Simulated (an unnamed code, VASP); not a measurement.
# CsO: VASP beside the unnamed code

The input INCAR:

```
PREC     = Accurate       # precision mode
ENCUT    = 520            # plane-wave cutoff, eV
EDIFF    = 1E-6           # SCF threshold, eV
ISMEAR   = 0              # smearing method
SIGMA    = 0.05           # smearing width, eV
LREAL    = F              # projectors in reciprocal space
LASPH    = T              # aspherical terms in the spheres
NELM     = 60             # most SCF steps
ALGO     = Normal         # electronic algorithm
ISIF     = 2              # what is computed and relaxed
LWAVE    = F              # write WAVECAR
LCHARG   = T              # write CHGCAR
GGA      = CA             # functional
LELF     = T              # ELF
LVHAR    = T            
NBANDS   = 23             # bands
```

KPOINTS

```
regular mesh
0
Gamma
  8 8 8
```

File POSCAR:

```
CsO
1.0
   -2.1069750000      3.1346250000      3.7585000000
    2.1069750000     -3.1346250000      3.7585000000
    2.1069750000      3.1346250000     -3.7585000000
Cs O
2 2
Direct
    0.2500000000      0.2500000000      0.0000000000
    0.7500000000      0.7500000000      0.0000000000
    0.6200000000      0.0000000000      0.6200000000
    0.3800000000      0.0000000000      0.3800000000
```

Input for the unnamed code:

```yaml
crystal:
  lattice:
    - [-2.106975, 3.134625, 3.7585]
    - [2.106975, -3.134625, 3.7585]
    - [2.106975, 3.134625, -3.7585]
  atoms:
    - { symbol: Cs, position: [0.25, 0.25, 0.0] }
    - { symbol: Cs, position: [0.75, 0.75, 0.0] }
    - { symbol: O, position: [0.62, 0.0, 0.62] }
    - { symbol: O, position: [0.38, 0.0, 0.38] }
basis:
  ecutwfc: 420
kpoints:
  mp_grid: { grid: [8, 8, 8] }
hamiltonian:
  xc: lda
scf:
  occupations: { method: gaussian, width: 0.05 }
output:
  forces: true
  stress: true
  eigenvalues: true
```

Change from the starting cell: strain -0.025 along x and y, +0.000 along z, atoms carried along.

Alike in both runs: task single point; functional LDA; k mesh 8 × 8 × 8; occupations gaussian, width 0.05 eV; no spin polarisation.

|  | VASP | unnamed code |
| --- | --- | --- |
| version | VASP 6.6.1 | unnamed code |
| potentials or method | VASP PAW LDA potentials, release 64 (Cs_sv, O) | scalar-relativistic, plane waves, PAW |
| plane-wave cutoff (eV) | 520 | 420 |
| valence electrons in the cell | 30 | 30 |

The unnamed code gave:

```
gap on the k mesh at the Fermi level (eV)                     : 1.66
least direct gap on the mesh (eV)                             : 1.80
pressure (GPa)                                                : -2.3
traceless stress, the component that is largest in VASP (GPa) : 0.81
rms of the force components (eV/Å)                            : 0.332
```

Task: Estimate VASP's values.

Result: gap on the k mesh at the Fermi level (eV): 1.65; least direct gap on the mesh (eV): 1.81; pressure (GPa): -1.8; traceless stress, the component that is largest in VASP (GPa): 0.68; rms of the force components (eV/Å): 0.225.

LDA's correlation is that of Perdew and Zunger in VASP and of Perdew and Wang (1992) in the unnamed code. Atom by atom the forces differ by 0.107 eV/Å (rms over components).

Neither program's run includes spin-orbit coupling.

Time and hardware:

- unnamed code: 9.8 s of wall time on 1 thread of an Arm Neoverse V2, started by `dft run input.yaml --threads 1 --pin off --max-ram 2560MiB --backend cpu --events-out ev --progress --plain --runs-dir out`.

Each time is that of a single run on a host shared with other jobs, which can slow it. A time includes anything else that the run computed. The unnamed code was a development build.
